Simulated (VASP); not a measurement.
Input of a VASP 6.6.1 run:

The input INCAR:

```
  PREC = Accurate
  ENCUT = 500
  EDIFF = 1E-6
  ISMEAR = 0
  SIGMA = 0.01
  LREAL = False
  LASPH = True
  NELM = 120
  ALGO = Normal
  ISIF = 2
  LWAVE = False
  LCHARG = False
  NBANDS = 21
  GGA_COMPAT = False
```

KPOINTS

```
Automatic mesh
0
Gamma
  4 4 2
```

The input POSCAR:

```
Si3Sn
1.0
    4.0376389111      0.0000000000      0.0000000000
    0.0000000000      4.0376389111      0.0000000000
    0.0000000000      0.0000000000      5.7486205317
Si Sn
3 1
Direct
    0.5000000000      0.0000000000      0.7746010626
    0.5000000000      0.5000000000      0.0000000000
    0.0000000000      0.5000000000      0.2253989374
    0.0000000000      0.0000000000      0.5000000000
```

Potentials or basis: VASP PAW LDA potentials, release 64 (Si, Sn_d).

Command:

```sh
$ cat potpaw_LDA.64/Si/POTCAR potpaw_LDA.64/Sn_d/POTCAR > POTCAR
$ mpirun -np 1 vasp_std > vasp.out
```

(1) Estimate the largest force.

(2) Estimate the pressure.

Answers

(1) 0.022 eV/Å.

(2) -2.1 GPa.

Caveat: the k points lie up to 0.55 Å⁻¹ apart.

The LDA single point behind this (4 atoms in its input) took 36 s (wall time) on one MPI rank of Intel Xeon 8259CL. The host was shared with other jobs, which can slow a run.
